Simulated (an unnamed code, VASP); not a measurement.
## Hg in VASP and in the unnamed code

```xyz
3
Lattice="3.4484 0.0000 0.0000 -1.5288 3.1946 0.0000 -0.9952 -1.4511 8.4332" Properties=species:S:1:pos:R:3 pbc="T T T"
Hg    0.5538    1.8820    2.8273
Hg    0.3705   -0.1386    5.6059
Hg    0.0000    0.0000    0.0000
```

Alike in both runs: task single point; functional PBE; k mesh 12 × 12 × 4; occupations gaussian, width 0.05 eV; no spin polarisation.

```csv
,VASP,unnamed code
version,VASP 6.6.1,unnamed code
potentials or method,"VASP PAW PBE potentials, release 64 (Hg)","scalar-relativistic, plane waves, PAW"
plane-wave cutoff (eV),520,420
valence electrons in the cell,36,60
```

```csv
,VASP,unnamed code,unnamed code less VASP
gap on the k mesh at the Fermi level (eV),none,none,-
pressure (GPa),-0.1,-0.1,-0.06
"traceless stress, the component that is largest in VASP (GPa)",0.15,0.15,0.000
rms of the force components (eV/Å),0.007,0.007,+0.0001
```

Atom by atom the forces differ by 0.000 eV/Å (rms over components). A gap of «none» marks a metal or a gap that the smearing closes. VASP's potentials hold 36 valence electrons a cell and the unnamed code's 60, so a difference there can come from the potentials and not from the codes.

Neither program's run includes spin-orbit coupling.

Cost of the runs:

|  | VASP | unnamed code |
| --- | --- | --- |
| wall time | not given | 103 s |
| run on | 1 core | 1 thread |
| processor | Intel Xeon Platinum 8259CL (Skylake/Cascade Lake) | Arm Neoverse N1 |
| launch command | `mpirun -np 1 vasp_std > vasp.out` | `dft run input.yaml --threads 1 --pin off --max-ram 2560MiB --backend cpu --events-out ev --progress --plain --runs-dir out` |

Each time is that of a single run on a shared host, so it is rough. A time includes anything else that the run computed. The unnamed code was a development build. These times show the scale of the cost.
